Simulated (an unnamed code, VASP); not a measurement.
**Ag2O in VASP and in the unnamed code**

The input POSCAR:

```
Ag2O
1.0
    4.6590245074      0.0000000000      0.0000000000
    0.0000000000      4.6590245074      0.0000000000
    0.0000000000      0.0000000000      4.6590245074
Ag O
4 2
Direct
    0.2500000000      0.2500000000      0.2500000000
    0.2500000000      0.7500000000      0.7500000000
    0.7500000000      0.7500000000      0.2500000000
    0.7500000000      0.2500000000      0.7500000000
    0.0000000000      0.0000000000      0.0000000000
    0.5000000000      0.5000000000      0.5000000000
```

INCAR.step1

```
SYSTEM = Ag2O
  ALGO = Normal
  EDIFF = 1E-5
  ENCUT = 660
  GGA = PE
  GGA_COMPAT = .FALSE.
  ISMEAR = -1
  LASPH = .TRUE.
  LCHARG = .FALSE.
  LREAL = .FALSE.
  LWAVE = .TRUE.
  NBANDS = 37
  NELM = 120
  PREC = Accurate
  SIGMA = 0.02
```

Contents of INCAR.step2:

```
SYSTEM = Ag2O
  ALGO = Normal
  EDIFF = 1E-6
  ENCUT = 660
  GGA_COMPAT = .FALSE.
  ISIF = 2
  ISMEAR = -1
  ISTART = 1
  LASPH = .TRUE.
  LCHARG = .FALSE.
  LMIXTAU = .TRUE.
  LREAL = .FALSE.
  LWAVE = .FALSE.
  METAGGA = R2SCAN
  NBANDS = 37
  NELM = 120
  PREC = Accurate
  SIGMA = 0.02
```

Contents of KPOINTS:

```
k-points
0
G
  4 4 4
  0 0 0
```

Input for the unnamed code:

```yaml
crystal:
  lattice:
    - [4.6590245074, 0.0, 0.0]
    - [0.0, 4.6590245074, 0.0]
    - [0.0, 0.0, 4.6590245074]
  atoms:
    - { symbol: Ag, position: [0.25, 0.25, 0.25] }
    - { symbol: Ag, position: [0.25, 0.75, 0.75] }
    - { symbol: Ag, position: [0.75, 0.75, 0.25] }
    - { symbol: Ag, position: [0.75, 0.25, 0.75] }
    - { symbol: O, position: [0.0, 0.0, 0.0] }
    - { symbol: O, position: [0.5, 0.5, 0.5] }
kpoints:
  mp_grid: { grid: [4, 4, 4] }
hamiltonian:
  xc: r2scan
scf:
  occupations: { method: fermi_dirac, width: 0.02 }
  n_extra_bands: 5
output:
  forces: true
  stress: true
  eigenvalues: true
```

Alike in both runs: task single point; functional r2SCAN; k mesh 4 × 4 × 4; occupations fermi-dirac, width 0.02 eV; no spin polarisation.

```csv
,VASP,unnamed code
version,VASP 6.6.1,unnamed code
potentials or method,"VASP PAW PBE potentials, release 64 (Ag, O)","plane waves, PAW"
plane-wave cutoff (eV),660,500
valence electrons in the cell,56,88
```

|  | VASP | unnamed code | unnamed code less VASP |
| --- | --- | --- | --- |
| pressure (GPa) | 5.9 | 6.1 | +0.19 |

VASP's potentials were made for PBE, not for r2SCAN. VASP's potentials hold 56 valence electrons a cell and the unnamed code's 88, so a difference there can come from the potentials and not from the codes.

Time and hardware:

|  | VASP | unnamed code |
| --- | --- | --- |
| wall time | not given | 3.3 s |
| run on | 1 core | 2 threads |
| processor | Intel Xeon 6975P-C (Granite Rapids) | Arm Neoverse V2 |
| launch command | `mpirun -np 1 vasp_std > vasp.out` | `dft run input.yaml --threads 2 --pin off --max-ram 3686MiB --backend cpu --events-out ev --progress --plain --runs-dir out` |

Each time is that of a single run on a shared host, so it is rough. A run may also have computed things that aren't shown. The unnamed code was a development build. These times show the scale of the cost.
